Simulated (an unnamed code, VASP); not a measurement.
Given: the input of a run of the unnamed code on FeO.

input.yaml

```yaml
crystal:
  lattice:
    - [-1.6127136786, 1.6127136786, 2.0971899518]
    - [1.6127136786, -1.6127136786, 2.0971899518]
    - [1.6127136786, 1.6127136786, -2.0971899518]
  atoms:
    - { symbol: Fe, position: [0.0, 0.0, 0.0], spin: 3.0 }
    - { symbol: O, position: [0.5, 0.5, 0.0] }
hamiltonian:
  xc: lda
  pseudopotentials: { kind: paw }
magnetization:
  spin_polarized: true
kpoints:
  mp_grid: { grid: [12, 12, 12] }
scf:
  occupations: { method: fermi_dirac, width: 0.05 }
output:
  forces: true
  stress: true
  eigenvalues: true
```

Potentials or basis: unnamed-code PAW.

Command:

```console
$ dft run input.yaml --threads 2 --pin off --max-ram 5632MiB --backend cpu --events-out ev --progress --plain --runs-dir out
```

**Question.** Set up the same calculation for VASP 6.6.1. Potentials there: VASP PAW LDA potentials, release 64 (Fe_sv, O).

**Answer.** As run (the cutoff follows the program's own potentials):

The input INCAR:

```
SYSTEM = FeO
PREC = Accurate
ENCUT = 700
EDIFF = 1E-6
ISMEAR = -1
SIGMA = 0.05
LREAL = .False.
LASPH = .True.
NELM = 200
ALGO = Normal
ISIF = 2
LWAVE = .False.
LCHARG = .False.
ISPIN = 2
MAGMOM = 3 0
LORBIT = 11
LMAXMIX = 4
GGA = CA
NBANDS = 22
GGA_COMPAT = .False.
```

The input KPOINTS:

```
Automatic mesh
0
Gamma
  12 12 12
  0 0 0
```

File POSCAR:

```
FeO
1.0
   -1.6127136786      1.6127136786      2.0971899518
    1.6127136786     -1.6127136786      2.0971899518
    1.6127136786      1.6127136786     -2.0971899518
Fe O
1 1
Direct
    0.0000000000      0.0000000000      0.0000000000
    0.5000000000      0.5000000000      0.0000000000
```

Potentials or basis: VASP PAW LDA potentials, release 64 (Fe_sv, O).

The run is started by

```sh
$ cat potpaw_LDA.64/Fe_sv/POTCAR potpaw_LDA.64/O/POTCAR > POTCAR
$ mpirun -np 1 vasp_std > vasp.out
```

Both were run:

|  | VASP | unnamed code | unnamed code less VASP |
| --- | --- | --- | --- |
| gap on the k mesh at the Fermi level (eV) | none | none | - |
| pressure (GPa) | -25.6 | -24.6 | +0.94 |
| traceless stress, the component that is largest in VASP (GPa) | -0.12 | -0.05 | +0.068 |
| net moment per atom (μB) | 2.00 | 2.00 | +0.002 |
| size of the moment on the site where the two differ most (μB) | 3.43 | 3.38 | -0.050 |

LDA's correlation is that of Perdew and Zunger in VASP and of Perdew and Wang (1992) in the unnamed code. Site moments also hang on the region over which each program counts them. A gap of «none» marks a metal or a gap that the smearing closes.

Cost of the runs:

|  | unnamed code | VASP |
| --- | --- | --- |
| wall time | 5.2 s | not given |
| run on | 2 threads | 1 core |
| processor | Arm Neoverse V2 | Intel Xeon 6975P-C (Granite Rapids) |
| launch command | `dft run input.yaml --threads 2 --pin off --max-ram 5632MiB --backend cpu --events-out ev --progress --plain --runs-dir out` | `mpirun -np 1 vasp_std > vasp.out` |

Each run was timed once on a shared host, so it is rough. A run may also have computed things that aren't shown. The unnamed code was a development build.
